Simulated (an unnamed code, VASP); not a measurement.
Two plane-wave programs on AlH7

```
Al H
1.0
    -2.61538    2.61538    2.61538
     2.61538   -2.61538    2.61538
     2.61538    2.61538   -2.61538
Al H
1 7
Direct
  0.00000 0.00000 0.00000
  0.00000 0.50000 0.50000
  0.50000 0.50000 0.00000
  0.50000 0.00000 0.50000
  0.00000 0.00000 0.50000
  0.00000 0.50000 0.00000
  0.50000 0.00000 0.00000
  0.50000 0.50000 0.50000
```

Change from the starting cell: species swapped into the Fe7Co type (Im-3m, No. 229).

Alike in both runs: task relaxation of cell and atoms; functional PBE; k mesh 4 × 4 × 4; occupations gaussian, width 0.2 eV; no spin polarisation.

|  | VASP | unnamed code |
| --- | --- | --- |
| version | VASP 6.6.1 | unnamed code |
| potentials or method | VASP PAW PBE potentials, release 64 (Al, H) | scalar-relativistic, plane waves, PAW |
| plane-wave cutoff (eV) | 500 | 420 |
| valence electrons in the cell | 10 | 10 |

```tsv
	VASP	unnamed code	unnamed code less VASP
gap on the k mesh at the Fermi level, each at its own relaxed structure (eV)	none	none	-
relaxed volume (Å³/atom)	4.92	4.90	-0.021
relaxed length of the cell vector where the two differ most in proportion (Å)	3.712	3.706	-0.0053
```

A gap of «none» marks a metal or a gap that the smearing closes.

The k mesh is coarse, so the values compare programs but aren't converged. Noted on VASP's run: the volume moved by over 15 %.

Cost of the runs:

- unnamed code: 4.1 s of wall time on 1 thread of an Arm Neoverse V2, started by `dft run input.yaml --threads 1 --pin off --max-ram 2560MiB --backend cpu --events-out ev --progress --plain --runs-dir out`.

Each run was timed once on a host shared with other jobs, which can slow it. The unnamed code's time covers its whole relaxation, of 7 steps. The unnamed code was a development build.
